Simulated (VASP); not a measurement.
Set up this calculation in VASP 6.6.1, as the native input.

| Item | Value |
| --- | --- |
| Task | single point |
| Functional | PBE |
| Potentials or basis | VASP PAW PBE potentials, release 64 (Re) |
| Cutoff | 520 eV |
| k mesh | 18 × 18 × 10 |
| Occupations | gaussian, width 0.15 eV |
| Spin | no spin polarisation |
| Dipole correction | no |
| Further INCAR settings | ALGO = Normal; EDIFF = 1e-06; NBANDS = 14 |

The structure of Re lies in POSCAR:

```
Re
1.0
    2.7286000000      0.0000000000      0.0000000000
   -1.3643000000      2.3630369168      0.0000000000
    0.0000000000      0.0000000000      3.9461000000
Re
2
Direct
    0.3333333333      0.6666666667      0.2500000000
    0.6666666667      0.3333333333      0.7500000000
```

These files were run (other wordings do the same):

INCAR

```
  PREC = Accurate
  ENCUT = 520
  EDIFF = 1E-6
  ISMEAR = 0
  SIGMA = 0.15
  LREAL = F
  LASPH = T
  NELM = 60
  ALGO = Normal
  ISIF = 2
  LWAVE = F
  LCHARG = F
  GGA = PE
  NBANDS = 14
```

KPOINTS

```
Automatic mesh
0
Gamma
  18 18 10
```

Potentials or basis: VASP PAW PBE potentials, release 64 (Re).

Launch:

```console
$ cat potpaw_PBE.64/Re/POTCAR > POTCAR
$ mpirun -np 1 vasp_std > vasp.out
```

Results of the run:

* Pressure: 90.6 GPa
* Band gap on the k mesh: zero (bands 7 and 8 overlap by 4.02 eV)

Caveat: the stress differs along the axes, from 69 to 134 GPa; spin-orbit coupling is left out, which moves the levels of the heavy elements.

Wall time 55 s on 1 thread of Intel Xeon 8481C, on a shared host, peak memory 0.19 GiB.
